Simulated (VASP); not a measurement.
Write the native input for VASP 6.6.1 that does the following.

```yaml
Task: single point
Functional: PBE
Potentials_or_basis: VASP PAW PBE potentials, release 64 (C, Ti_sv)
Cutoff: 640 eV
k_mesh: 2 × 2 × 1
Occupations: fermi-dirac, width 0.05 eV
Spin: collinear spin
Starting_moments: "[0.0, 0.0, 0.0, 0.0, 0.0, 0.0, 0.0, 0.0, 0.0, 0.0, 0.0, 0.0, 0.0, 0.0, 0.0, 0.0, 0.0, 0.0, 1.52] μB"
Dipole_correction: no
Second_try: not_converged
Further_INCAR_settings: ALGO = Normal; EDIFF = 1e-06; NBANDS = 61; AMIX = 0.1; BMIX = 0.0001; NELMDL = -8
```

The structure of TiC18 lies in POSCAR:

```
TiC18
1.0
    7.3980000000      0.0000000000      0.0000000000
   -3.6990000000      6.4068560000      0.0000000000
    0.0000000000      0.0000000000     11.0000000000
C Ti
18 1
Direct
   -0.0003395763      0.0001570193      0.0920262727
    0.2226932131      0.1125091621      0.0825268182
   -0.0009201462      0.3329077476      0.0923832727
    0.2219636402      0.4446074643      0.0923907273
   -0.0008784270      0.6659403614      0.0940165455
    0.2222152354      0.7776010574      0.0920480000
    0.3345679761      0.0006333840      0.0825486364
    0.5571065099      0.1117899325      0.0892714545
    0.3338493300      0.3350468623      0.0892596364
    0.5554403160      0.4447849304      0.0910315455
    0.3335931989      0.6659728266      0.0933213636
    0.5549666114      0.7770202733      0.0923870000
    0.6666664077     -0.0000956788      0.0923945455
    0.8880320347      0.1115347372      0.0933097273
    0.6668447986      0.3333800541      0.0910344545
    0.8880902591      0.4434254492      0.0934152727
    0.6654846047      0.6660305772      0.0934109091
    0.8880004458      0.7770622596      0.0940106364
    0.1949024315      0.9729467932      0.2655772727
```

One way to write it, as run:

INCAR

```
ALGO = Normal ; AMIX = 0.1
AMIX_MAG = 0.4 ; BMIX = 1E-4
BMIX_MAG = 1E-4 ; EDIFF = 1E-6
ENCUT = 640 ; GGA = PE
GGA_COMPAT = F ; ISIF = 2
ISMEAR = -1 ; ISPIN = 2
LASPH = T ; LCHARG = F
LMAXMIX = 4 ; LORBIT = 11
LREAL = F ; LWAVE = F
MAGMOM = 0 0 0 0 0 0 0 0 0 0 0 0 0 0 0 0 0 0 1.52 ; NBANDS = 61
NELM = 300 ; NELMDL = -8
PREC = Accurate ; SIGMA = 0.05
```

KPOINTS

```
k-points
0
Gamma
  2 2 1
```

Potentials or basis: VASP PAW PBE potentials, release 64 (C, Ti_sv).

The run is started by

```bash
$ cat potpaw_PBE.64/C/POTCAR potpaw_PBE.64/Ti_sv/POTCAR > POTCAR
$ mpirun -np 4 vasp_std > vasp.out
```

Results of the run:

```
Largest force                                         : 0.827 eV/Å
Net moment                                            : 3.00 μB per cell
Site moments                                          : C +0.00, +0.01, -0.00 (each value once); Ti +1.84 μB
Valence electrons inside the program's atomic spheres : C 2.65, 2.67, 2.66 (each value once); Ti 10.27
```

Caveat: the k points lie up to 0.49 Å⁻¹ apart; there is no dipole correction, which matters where the two faces differ.

It took 8 min on 4 MPI ranks on AMD EPYC 7R43 64-Core Processor (Zen 3), on a shared host, peak memory 0.38 GiB a rank.
